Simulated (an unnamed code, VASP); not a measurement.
# One calculation of BaZnH4, two programs

The input INCAR:

```
PREC     = Accurate       # precision mode
ENCUT    = 600            # plane-wave cutoff, eV
EDIFF    = 1E-7           # SCF threshold, eV
ISMEAR   = 0              # smearing method
SIGMA    = 0.1            # smearing width, eV
LREAL    = F              # projectors in reciprocal space
LASPH    = T              # aspherical terms in the spheres
NELM     = 100            # most SCF steps
ALGO     = Normal         # electronic algorithm
ISIF     = 3              # what is computed and relaxed
LWAVE    = F              # write WAVECAR
LCHARG   = F              # write CHGCAR
GGA      = PE             # functional
IBRION   = 2              # ionic algorithm
NSW      = 90             # ionic steps
EDIFFG   = -0.04          # ionic threshold
```

The input KPOINTS:

```
regular mesh
0
Gamma
  4 4 4
```

Contents of POSCAR:

```
BaZnH4
1.0
    4.2197820100      0.0000000000      0.0000000000
    0.0000000000      4.2197820100      0.0000000000
    0.0000000000      0.0000000000      6.6352969700
Ba Zn H
1 1 4
Direct
    0.5000000000      0.5000000000      0.5000000000
    0.0000000000      0.0000000000      0.0000000000
    0.0000000000      0.0000000000      0.6788081900
    0.5000000000      0.0000000000      0.0000000000
    0.0000000000      0.5000000000      0.0000000000
    0.0000000000      0.0000000000      0.3211918100
```

Input for the unnamed code:

```yaml
crystal:
  lattice:
    - [4.21978201, 0.0, 0.0]
    - [0.0, 4.21978201, 0.0]
    - [0.0, 0.0, 6.63529697]
  atoms:
    - { symbol: Ba, position: [0.5, 0.5, 0.5] }
    - { symbol: Zn, position: [0.0, 0.0, 0.0] }
    - { symbol: H, position: [0.0, 0.0, 0.67880819] }
    - { symbol: H, position: [0.5, 0.0, 0.0] }
    - { symbol: H, position: [0.0, 0.5, 0.0] }
    - { symbol: H, position: [0.0, 0.0, 0.32119181] }
basis:
  ecutwfc: 420
kpoints:
  mp_grid: { grid: [4, 4, 4] }
hamiltonian:
  xc: pbe
scf:
  occupations: { method: gaussian, width: 0.1 }
  lower_state_search: "off"
output:
  forces: true
  stress: true
  eigenvalues: true
relax:
  adjacent_minimum: "off"
  f_tol: 0.04
  max_steps: 70
  cell: { stress_tol: 0.4 }
```

Alike in both runs: task relaxation of cell and atoms; functional PBE; k mesh 4 × 4 × 4; occupations gaussian, width 0.1 eV; no spin polarisation.

|  | VASP | unnamed code |
| --- | --- | --- |
| version | VASP 6.6.1 | unnamed code |
| potentials or method | VASP PAW PBE potentials, release 64 (Ba_sv, Zn, H), cutoff 600 eV | scalar-relativistic, plane waves, PAW |
| valence electrons in the cell | 26 | 26 |

```csv
,VASP,unnamed code,unnamed code less VASP
"gap on the k mesh at the Fermi level, each at its own relaxed structure (eV)",none,none,-
relaxed volume (Å³/atom),12.13,11.88,-0.248
relaxed length of the cell vector where the two differ most in proportion (Å),3.801,3.771,-0.0297
```

A gap of «none» marks a metal or a gap that the smearing closes.

The k mesh is coarse, so the values compare programs but aren't converged. Spin-orbit coupling is off throughout. Noted on VASP's run: the volume moved by over 15 %.

Run times:

- unnamed code: 15 s of wall time on 1 thread of an AMD EPYC 9R45 (Zen 5), started by `dft run input.yaml --threads 1 --pin off --max-ram 2048MiB --backend cpu --events-out ev --progress --plain --runs-dir out`.

Each time is that of a single run on a shared host, so it is rough. The unnamed code's time covers its whole relaxation, of 10 steps. The unnamed code was a development build.
